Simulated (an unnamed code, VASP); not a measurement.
One calculation of LaSeCl, two programs

INCAR

```
ALGO = Normal ; DIPOL = 0.5 0.5 0.500
EDIFF = 1E-7 ; EDIFFG = -0.01
ENCUT = 450 ; GGA = PE
GGA_COMPAT = F ; IBRION = 2
IDIPOL = 3 ; ISIF = 2
ISMEAR = 0 ; IVDW = 12
LASPH = T ; LCHARG = F
LDIPOL = T ; LMAXMIX = 6
LREAL = F ; LWAVE = F
NELM = 200 ; NELMDL = -8
NELMIN = 4 ; NSW = 60
PREC = Accurate ; SIGMA = 0.02
```

KPOINTS

```
k-points
0
Gamma
  9 9 1
```

The input POSCAR:

```
LaSeCl
1.0
    4.2428365918      0.0000000000      0.0000000000
   -2.1214182959      3.6744042726      0.0000000000
    0.0000000000      0.0000000000     32.0000000000
La Se Cl
1 1 1
Direct
    0.0000000000      0.0000000000      0.5024490969
    0.3333333333      0.6666666667      0.5526787054
    0.3333333333      0.6666666667      0.4448721977
```

Input for the unnamed code:

```yaml
crystal:
  lattice:
    - [4.2428365918, 0.0, 0.0]
    - [-2.1214182959, 3.6744042726, 0.0]
    - [0.0, 0.0, 32.0]
  atoms:
    - { symbol: La, position: [0.0, 0.0, 0.5024490969] }
    - { symbol: Se, position: [0.3333333333, 0.6666666667, 0.5526787054] }
    - { symbol: Cl, position: [0.3333333333, 0.6666666667, 0.4448721977] }
  periodic: [true, true, false]
basis:
  ecutwfc: 420
kpoints:
  mp_grid: { grid: [9, 9, 1] }
  band_path:
    path:
      - [0, 0, 0]
      - [0.5, 0, 0]
      - [0.3333333333333, 0.3333333333333, 0]
      - [0, 0, 0]
    npoints: 8
hamiltonian:
  xc: pbe
  dispersion: d3bj
scf:
  occupations: { method: gaussian, width: 0.02 }
output:
  forces: true
  stress: true
  eigenvalues: true
  write_density: true
  write_potential: true
  elf: true
  volumetric_format: npy
relax:
  adjacent_minimum: "off"
  f_tol: 0.01
  max_steps: 40
```

Change from the starting cell: biaxial strain +0.020, atoms relaxed.

Alike in both runs: task relaxation of the atoms; functional PBE; dispersion D3(BJ); k mesh 9 × 9 × 1; occupations gaussian, width 0.02 eV; no spin polarisation.

```csv
,VASP,unnamed code
version,VASP 6.6.1,unnamed code
potentials or method,"VASP PAW PBE potentials, release 64 (La, Se, Cl)","scalar-relativistic, plane waves, PAW"
plane-wave cutoff (eV),450,420
valence electrons in the cell,24,34
```

The unnamed code gave:

```
gap on the k mesh at the Fermi level, each at its own relaxed structure (eV) : 2.33
```

Q: Estimate VASP's values.

A: gap on the k mesh at the Fermi level, each at its own relaxed structure (eV): 2.34.

VASP's potentials hold 24 valence electrons a cell and the unnamed code's 34, so a difference there can come from the potentials and not from the codes. The unnamed code's warnings: stress scf threshold loose, xc potential rough in thin density.

Spin-orbit coupling is off throughout.

How long it took:

- unnamed code: 39 s of wall time on 2 threads of an Arm Neoverse V1, started by `dft run input.yaml --threads 2 --pin off --max-ram 5632MiB --backend cpu --events-out ev --progress --plain --runs-dir out`.

Each time is that of a single run on a shared host, so it is rough. The unnamed code's time covers its whole relaxation, of 4 steps. The unnamed code was a development build.
